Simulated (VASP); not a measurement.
Write the native input for VASP 6.6.1 that does the following.

```yaml
Task: single point
Functional: PBE
Dispersion: D3(BJ)
Potentials_or_basis: VASP PAW PBE potentials, release 64 (Ga_d, N, B, Cl)
Cutoff: 520 eV
k_mesh: 1 × 1 × 1
Occupations: gaussian, width 0.03 eV
Spin: no spin polarisation
Dipole_correction: no
Further_INCAR_settings: LREAL = Auto; ALGO = Normal; EDIFF = 1e-06; NBANDS = 260; NELMDL = -8
```

The structure of Ga24BN24Cl3 lies in POSCAR:

```
Ga24BN24Cl3
1.0
    9.5670000000      0.0000000000      0.0000000000
    0.0000000000     10.3700000000      0.0000000000
    0.0000000000      0.0000000000     19.1823400000
Ga N B Cl
24 24 1 3
Direct
    0.1666670000      0.0000000000      0.1303280000
    0.0000000000      0.2500000000      0.1783190000
   -0.0028714132      0.0032261897      0.2816706698
    0.1675717763      0.2677945558      0.3112064801
    0.1666670000      0.5000000000      0.1303280000
    0.0000000000      0.7500000000      0.1783190000
   -0.0002220206      0.5033941224      0.2816894018
    0.1675442817      0.7652832772      0.3119855245
    0.5000000000      0.0000000000      0.1303280000
    0.3333330000      0.2500000000      0.1783190000
    0.3247116755      0.0037800032      0.2759387444
    0.5020031942      0.2662408873      0.3149741551
    0.5000000000      0.5000000000      0.1303280000
    0.3333330000      0.7500000000      0.1783190000
    0.3337264654      0.5054773436      0.2812529565
    0.5032918507      0.7478549266      0.3306606622
    0.8333330000      0.0000000000      0.1303280000
    0.6666670000      0.2500000000      0.1783190000
    0.6697323582      0.0041762325      0.2785408593
    0.8321264073      0.2682658193      0.3104373342
    0.8333330000      0.5000000000      0.1303280000
    0.6666670000      0.7500000000      0.1783190000
    0.6661055160      0.5066794366      0.2807612254
    0.8306164941      0.7650980396      0.3125860007
    0.1666670000      0.1885000000      0.1303280000
    0.0000000000      0.4385000000      0.1783190000
   -0.0000188182      0.1889784131      0.2811526748
    0.1672371897      0.4424630190      0.3216470646
    0.1666670000      0.6885000000      0.1303280000
    0.0000000000      0.9385000000      0.1783190000
   -0.0006670590      0.6893634733      0.2815198394
    0.1649008909      0.9411277188      0.3202828441
    0.5000000000      0.1885000000      0.1303280000
    0.3333330000      0.4385000000      0.1783190000
    0.3349387246      0.1878289452      0.2807707036
    0.5002041909      0.4418986370      0.3196040297
    0.5000000000      0.6885000000      0.1303280000
    0.3333330000      0.9385000000      0.1783190000
    0.3375846132      0.6929981185      0.2820817555
    0.4982304723      0.9442043705      0.3309571424
    0.8333330000      0.1885000000      0.1303280000
    0.6666670000      0.4385000000      0.1783190000
    0.6664884374      0.1885702916      0.2779023030
    0.8321712461      0.4427602590      0.3212737081
    0.8333330000      0.6885000000      0.1303280000
    0.6666670000      0.9385000000      0.1783190000
    0.6637523269      0.6940484705      0.2775123842
    0.8305955800      0.9411704901      0.3226396280
    0.4708648517      0.9936247865      0.3983282922
    0.3502335259      0.9324009400      0.4589372495
    0.5652144026      0.6876511479      0.4366840137
    0.5471318075      1.1451665981      0.4311865692
```

The input as run:

INCAR

```
SYSTEM = Ga24BN24Cl3
ALGO     = Normal         ! electronic algorithm
EDIFF    = 1E-6           ! SCF threshold, eV
ENCUT    = 520            ! plane-wave cutoff, eV
GGA      = PE             ! functional
GGA_COMPAT= .FALSE.      
ISIF     = 2              ! what is computed and relaxed
ISMEAR   = 0              ! smearing method
IVDW     = 12             ! dispersion correction
LASPH    = .TRUE.         ! aspherical terms in the spheres
LCHARG   = .FALSE.        ! write CHGCAR
LREAL    = Auto         
LWAVE    = .FALSE.        ! write WAVECAR
NBANDS   = 260            ! bands
NELM     = 120            ! most SCF steps
NELMDL   = -8           
PREC     = Accurate       ! precision mode
SIGMA    = 0.03           ! smearing width, eV
```

KPOINTS

```
k-points
0
G
  1 1 1
  0 0 0
```

Potentials or basis: VASP PAW PBE potentials, release 64 (Ga_d, N, B, Cl).

The run is started by

```bash
$ cat potpaw_PBE.64/Ga_d/POTCAR potpaw_PBE.64/N/POTCAR potpaw_PBE.64/B/POTCAR potpaw_PBE.64/Cl/POTCAR > POTCAR
$ mpirun -np 1 vasp_gam > vasp.out
```

Results of the run:

```yaml
Largest_force: 2.464 eV/Å
Band_gap_on_the_k_mesh: 0.78 eV
Dispersion_energy_per_atom: -0.163 eV
```

Caveat: the k points lie up to 0.66 Å⁻¹ apart; there is no dipole correction, which matters where the two faces differ; semilocal functionals underestimate gaps, and a narrow one can read as zero.

It took 52 min on 1 thread of Intel Xeon 8259CL, on a shared host, peak memory 1.6 GiB.
